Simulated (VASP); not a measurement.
Here is a VASP 6.6.1 calculation.

File INCAR:

```
ALGO     = Normal         # electronic algorithm
EDIFF    = 1E-6           # SCF threshold, eV
ENCUT    = 520            # plane-wave cutoff, eV
GGA      = PE             # functional
ISIF     = 2              # what is computed and relaxed
ISMEAR   = 0              # smearing method
LASPH    = T              # aspherical terms in the spheres
LCHARG   = F              # write CHGCAR
LREAL    = F              # projectors in reciprocal space
LWAVE    = F              # write WAVECAR
NBANDS   = 16             # bands
NELM     = 80             # most SCF steps
PREC     = Accurate       # precision mode
SIGMA    = 0.15           # smearing width, eV
```

File KPOINTS:

```
k-points
0
Gamma
  14 14 14
```

File POSCAR:

```
GaSb
1.0
    0.0000000000      3.2119500000      3.0590000000
    3.2119500000      0.0000000000      3.0590000000
    3.2119500000      3.2119500000      0.0000000000
Ga Sb
1 1
Direct
    0.0000000000      0.0000000000      0.0000000000
    0.7500000000      0.7500000000      0.7500000000
```

Potentials or basis: VASP PAW PBE potentials, release 64 (Ga_d, Sb).

Run with:

```bash
$ cat potpaw_PBE.64/Ga_d/POTCAR potpaw_PBE.64/Sb/POTCAR > POTCAR
$ mpirun -np 1 vasp_std > vasp.out
```

(1) What does it give for the pressure?

(2) Estimate the band gap on the k mesh.

Answers

(1) -2.0 GPa.

(2) 0.16 eV (least direct gap 0.24 eV).

Caveat: the cell differs from its parent crystal (strain +0.050 along x and y, +0.000 along z); semilocal functionals underestimate gaps, and a narrow one can read as zero; spin-orbit coupling is left out, which moves the levels of the heavy elements.

Time and hardware: the PBE single point behind this (2 atoms in its input) took 2.8 min (wall time) on one MPI rank of Intel Xeon 6975P-C (Granite Rapids). The host was shared with other jobs, which can slow a run.
